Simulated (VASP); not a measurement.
The system is BN.

```
B N
1.0
     2.49824    0.00000    0.00000
    -1.24912    2.16354    0.00000
     0.00000    0.00000    6.63570
B N
2 2
Direct
  0.33333 0.66667 0.25000
  0.66667 0.33333 0.75000
  0.33333 0.66667 0.75000
  0.66667 0.33333 0.25000
```

Base run:

* Program: VASP 6.6.1
* Functional: PBE
* Dispersion: D3(BJ)
* Potentials or basis: VASP PAW PBE potentials, release 64 (B, N)
* Cutoff: 600 eV
* k mesh: 9 × 9 × 4
* Occupations: gaussian, width 0.02 eV
* Spin: no spin polarisation

Its results: band gap on the k mesh 4.41 eV (least direct gap 4.66 eV); pressure 2.3 GPa.

Task: The run is repeated on the same cell with these changes: k mesh from 9 × 9 × 4 to 6 × 6 × 1. What comes out?

Result: Band gap on the k mesh 4.34 eV (least direct gap 4.70 eV); pressure 3.1 GPa.

Caveats: some runs use coarse meshes.

A k mesh can miss the band edges.

Of two timed runs behind this (PBE+D3(BJ) single point; inputs of 4 atoms), the shorter took 11 s of wall time and the longer 31 s, on one MPI rank of Intel Xeon 8481C. Launch command: `mpirun -np 1 vasp_std > vasp.out`. The hosts were shared with other jobs.
